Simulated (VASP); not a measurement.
# YNb (Pm-3m) in VASP: single point with PBE

Aim: the single point of YNb with PBE.

Everything below comes from runs of VASP 6.6.1. Logs are shortened: lines on timing, memory, paths and dates and some standing lists are left out, and cuts for length are marked.

### Step 1. The cell of the first run

Symmetry: Pm-3m, No. 221, cubic system. Conventional cell: a = 3.617 Å, b = 3.617 Å, c = 3.617 Å, α = 90.00°, β = 90.00°, γ = 90.00°. Within 4.1 Å of Y (site symmetry m-3m) lie 8 Nb at 3.13 Å and 6 Y at 3.62 Å. Within 4.1 Å of Nb (site symmetry m-3m) lie 8 Y at 3.13 Å and 6 Nb at 3.62 Å.

The cell was generated, and may not be a known phase.

### Step 2. Single point, PBE

File INCAR:

```
PREC = Accurate
ENCUT = 500
EDIFF = 1E-6
ISMEAR = 0
SIGMA = 0.1
LREAL = F
LASPH = T
NELM = 120
ALGO = Normal
ISIF = 2
LWAVE = F
LCHARG = T
GGA = PE
LELF = T
LVHAR = T
NBANDS = 19
GGA_COMPAT = F
```

File KPOINTS:

```
Automatic mesh
0
Gamma
  6 6 6
```

File POSCAR:

```
YNb
1.0
    3.6171118387      0.0000000000      0.0000000000
    0.0000000000      3.6171118387      0.0000000000
    0.0000000000      0.0000000000      3.6171118387
Y Nb
1 1
Direct
    0.0000000000      0.0000000000      0.0000000000
    0.5000000000      0.5000000000      0.5000000000
```

Potentials or basis: VASP PAW PBE potentials, release 64 (Y_sv, Nb_sv).

The run is started by

```
$ cat potpaw_PBE.64/Y_sv/POTCAR potpaw_PBE.64/Nb_sv/POTCAR > POTCAR
$ mpirun -np 1 vasp_std > vasp.out
```

OUTCAR:

```text
PREC = Accurate
   ENCUT = 500
   EDIFF = 1E-6
   ISMEAR = 0
   LREAL = F
   LASPH = T
   NELM = 120
   ISIF = 2
   GGA = PE

 ion  position               nearest neighbor table
   1  0.000  0.000  0.000-   2 3.13   2 3.13   2 3.13   2 3.13   2 3.13   2 3.13   2 3.13   2 3.13

   2  0.500  0.500  0.500-   1 3.13   1 3.13   1 3.13   1 3.13   1 3.13   1 3.13   1 3.13   1 3.13

  LATTYP: Found a simple cubic cell.
 ALAT       =     3.6171118387

  Lattice vectors:

 A1 = (   3.6171118387,   0.0000000000,   0.0000000000)
 A2 = (   0.0000000000,   3.6171118387,   0.0000000000)
 A3 = (   0.0000000000,   0.0000000000,   3.6171118387)

Analysis of symmetry for initial positions (statically):
=====================================================================
 Subroutine PRICEL returns:
 Original cell was already a primitive cell.

 Routine SETGRP: Setting up the symmetry group for a
 simple cubic supercell.

 Subroutine GETGRP returns: Found 48 space group operations
 (whereof 48 operations were pure point group operations)
 out of a pool of 48 trial point group operations.

The static configuration has the point symmetry O_h .

Analysis of symmetry for dynamics (positions and initial velocities):
=====================================================================
 Subroutine PRICEL returns:
 Original cell was already a primitive cell.

 Routine SETGRP: Setting up the symmetry group for a
 simple cubic supercell.

 Subroutine GETGRP returns: Found 48 space group operations
 (whereof 48 operations were pure point group operations)
 out of a pool of 48 trial point group operations.

The dynamic configuration has the point symmetry O_h .

 Subroutine INISYM returns: Found 48 space group operations
 (whereof 48 operations are pure point group operations),
 and found     1 'primitive' translations

----------------------------------------------------------------------------------------

                                     Primitive cell

  volume of cell :      47.3245

  direct lattice vectors                    reciprocal lattice vectors
     3.617111839  0.000000000  0.000000000     0.276463666  0.000000000  0.000000000
     0.000000000  3.617111839  0.000000000     0.000000000  0.276463666  0.000000000
[... 74 lines left out ...]
   ISPIN  =      1    spin polarized calculation?
   LNONCOLLINEAR =      F non collinear calculations
   LSORBIT =      F    spin-orbit coupling
   LASPH  =      T    aspherical Exc in radial PAW
   ENCUT  =  500.0 eV  36.75 Ry    6.06 a.u.   6.59  6.59  6.59*2*pi/ulx,y,z
   NELM   =    120;   NELMIN=  2; NELMDL= -5     # of ELM steps
   EDIFF  = 0.1E-05   stopping-criterion for ELM
   LREAL  =      F    real-space projection
   EDIFFG = 0.1E-04   stopping-criterion for IOM
   NSW    =      0    number of steps for IOM
   IBRION =     -1    ionic relax: 0-MD 1-quasi-New 2-CG
   NFREE  =      0    steps in history (QN), initial steepest desc. (CG)
   ISIF   =      2    stress and relaxation
   ISYM   =      2    0-nonsym 1-usesym 2-fastsym
   POTIM  = 0.5000    time-step for ionic-motion
   TEBEG  =    0.0;   TEEND  =   0.0 temperature during run
   PSTRESS=    0.0 pullay stress
   NELECT =      24.0000    total number of electrons
   NUPDOWN=      -1.0000    fix difference up-down
   EMIN   =  10.00;   EMAX   =-10.00  energy-range for DOS
   EFERMI =   0.00;   METHOD = LEGACY
   ISMEAR =     0;   SIGMA  =   0.10  broadening in eV -4-tet -1-fermi 0-gaus
   EFERMI_NEDOS =   21; number of points for ismear=-14 and -15
   IALGO  =     38    algorithm
   IMIX   =      4    mixing-type and parameters
     AMIX     =   0.40;   BMIX     =  1.00
     AMIX_MAG =   1.60;   BMIX_MAG =  1.00
  volume/ion in A,a.u.               =      23.66       159.68
  Fermi-wavevector in a.u.,A,eV,Ry     =   1.305519  2.467074 23.189508  1.704381
  Thomas-Fermi vector in A             =   2.436383
   LORBIT       =      0    0 simple, 1 ext, 2 COOP (PROOUT), +10 PAW based schemes
   GGA     = PE    functional components
   LHFCALC =     F    Hartree Fock is set to
   AEXX    =    0.0000 exact exchange contribution
   IVDW    =     0    specifies the selected vdW correction
   LEPSILON=     F    determine dielectric tensor
   LRPA    =     F    only Hartree local field effects (RPA)
 non-spin polarized calculation
 Gauss-broadening in eV      SIGMA  =   0.10
  energy-cutoff  :      500.00
  volume of cell :       47.32
 maximum number of plane-waves:      1222
 NGX is ok and might be reduce to    28

 number of electron      23.9999998 magnetization

 Free energy of the ion-electron system (eV)
  ---------------------------------------------------
  ext. energy  EPLUGINS =         0.00000000
  ---------------------------------------------------
  free energy    TOTEN  =       -15.47371332 eV

  energy without entropy =      -15.45438020  energy(sigma->0) =      -15.46404676

 E-fermi :   6.2875     XC(G=0): -10.9419

 val. band max:        6.2545901206   @ k =   0.3333   0.3333   0.1667
 cond. band min:       6.3132507755   @ k =   0.3333   0.1667   0.1667
 fundamental gap:      0.0586606549
 Fermi energy:         6.2874926810

 k-point     1 :       0.0000    0.0000    0.0000
  band No.  band energies     occupation
      1     -48.3688      2.00000
      2     -35.2456      2.00000
      3     -24.3940      2.00000
      4     -24.3940      2.00000
      5     -24.3940      2.00000
      6     -15.1726      2.00000
[... 417 lines left out ...]
      6     -15.4433      2.00000
[... 11 lines left out ...]
     18      12.7579      0.00000
     19      12.7579      0.00000

------------------------ aborting loop because EDIFF is reached ----------------------------------------

  FORCE on cell =-STRESS in cart. coord.  units (eV):
  Direction    XX          YY          ZZ          XY          YZ          ZX
  --------------------------------------------------------------------------------------
  -------------------------------------------------------------------------------------
  Total       -0.0560390     -0.0560390     -0.0560390     -0.0000000     -0.0000000      0.0000000
  in kB       -1.8972105     -1.8972105     -1.8972105     -0.0000000     -0.0000000      0.0000000
  external PRESSURE =      -1.8972105 kB  Pullay stress =       0.0000000 kB

 VOLUME and BASIS-vectors are now :
 -----------------------------------------------------------------------------
  energy-cutoff  :      500.00
  volume of cell :       47.32
      direct lattice vectors                 reciprocal lattice vectors
     3.617111839  0.000000000  0.000000000     0.276463666  0.000000000  0.000000000
     0.000000000  3.617111839  0.000000000     0.000000000  0.276463666  0.000000000
     0.000000000  0.000000000  3.617111839     0.000000000  0.000000000  0.276463666

 POSITION                                       TOTAL-FORCE (eV/Angst)
 -----------------------------------------------------------------------------------
      0.00000      0.00000      0.00000         0.000000      0.000000      0.000000
      1.80856      1.80856      1.80856         0.000000      0.000000      0.000000
 -----------------------------------------------------------------------------------
    total drift:                                0.000000      0.000000      0.000000

  FREE ENERGIE OF THE ION-ELECTRON SYSTEM (eV)
  ---------------------------------------------------
  free  energy   TOTEN  =       -15.4737133229 eV

  energy  without entropy=      -15.4543802046  energy(sigma->0) =      -15.46404676
```

stdout:

```text
POSCAR found type information on POSCAR Y Nb
 POSCAR found :  2 types and       2 ions
 scaLAPACK will be used
 LDA part: xc-table for (Slater+PW92), standard interpolation
 POSCAR, INCAR and KPOINTS ok, starting setup
 FFT: planning ... GRIDC
 FFT: planning ... GRID_SOFT
 FFT: planning ... GRID
 WAVECAR not read
 entering main loop
```

It took 19 s on 1 thread of Intel Xeon 8481C, shared host; peak memory 0.18 GiB.

What came out:

```yaml
Free_energy: -15.4737 eV
Pressure: -0.2 GPa
Band_gap_on_the_k_mesh: zero (bands 12 and 13 overlap by 1.19 eV)
```

Levels at points of the mesh, in eV from the Fermi level:
| k point | band 8 | band 9 | band 10 | band 11 | band 12 | band 13 | band 14 | band 15 | band 16 | band 17 |
| --- | --- | --- | --- | --- | --- | --- | --- | --- | --- | --- |
| (0.00, 0.00, 0.00) | -21.46 | -5.17 | -2.41 | -2.41 | 0.87 | 0.87 | 0.87 | 3.81 | 3.81 | 6.34 |
| (0.50, 0.00, 0.00) | -21.46 | -2.17 | -1.94 | -0.89 | 0.66 | 0.66 | 0.80 | 1.64 | 2.62 | 2.62 |
| (0.50, 0.50, 0.00) | -21.42 | -2.75 | -2.51 | -0.66 | -0.66 | 1.80 | 1.80 | 2.67 | 2.80 | 4.36 |
| (0.50, 0.50, 0.50) | -21.73 | -0.65 | -0.65 | -0.65 | -0.14 | -0.14 | -0.14 | 2.76 | 2.76 | 6.13 |

The gap in the log of VASP goes by the Fermi energy; the results here count the filled bands.